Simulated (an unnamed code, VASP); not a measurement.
## ReRhO: VASP beside the unnamed code

```
Re Rh O
1.0
     2.92682    0.00000    0.00000
     0.00000    2.92682    0.00000
     0.00000    0.00000    4.11130
Re Rh O
1 1 1
Direct
  0.50000 0.50000 0.00000
  0.00000 0.00000 0.00000
  0.50000 0.50000 0.50000
```

Change from the starting cell: species swapped into the LiHPd type (P4/mmm, No. 123).

Alike in both runs: task relaxation of cell and atoms; functional PBE; k mesh 6 × 6 × 4; occupations gaussian, width 0.1 eV; collinear spin.

|  | VASP | unnamed code |
| --- | --- | --- |
| version | VASP 6.6.1 | unnamed code |
| potentials or method | VASP PAW PBE potentials, release 64 (Re, Rh_pv, O), cutoff 600 eV | scalar-relativistic, plane waves, PAW |
| valence electrons in the cell | 28 | 38 |

|  | VASP | unnamed code | unnamed code less VASP |
| --- | --- | --- | --- |
| gap on the k mesh at the Fermi level, each at its own relaxed structure (eV) | none | none | - |
| net moment per atom (μB) | 0.00 | 0.00 | 0.000 |
| relaxed volume (Å³/atom) | 16.00 | 16.03 | +0.027 |
| relaxed length of the cell vector where the two differ most in proportion (Å) | 3.762 | 3.738 | -0.0238 |

A gap of «none» marks a metal or a gap that the smearing closes. VASP's potentials hold 28 valence electrons a cell and the unnamed code's 38, so a difference there can come from the potentials and not from the codes. The unnamed code's warnings: seeded moment not kept.

The k mesh is coarse, so the values compare programs but aren't converged. Neither program's run includes spin-orbit coupling. Noted on VASP's run: the volume moved by over 15 %.

Run times:

- unnamed code: 90 s of wall time on 1 thread of an Arm Neoverse N1, started by `dft run input.yaml --threads 1 --pin off --max-ram 2560MiB --backend cpu --events-out ev --progress --plain --runs-dir out`.

Each run was timed once on a host shared with other jobs, which can slow it. The unnamed code's time covers its whole relaxation, of 12 steps. The unnamed code was a development build. These times show the scale of the cost.
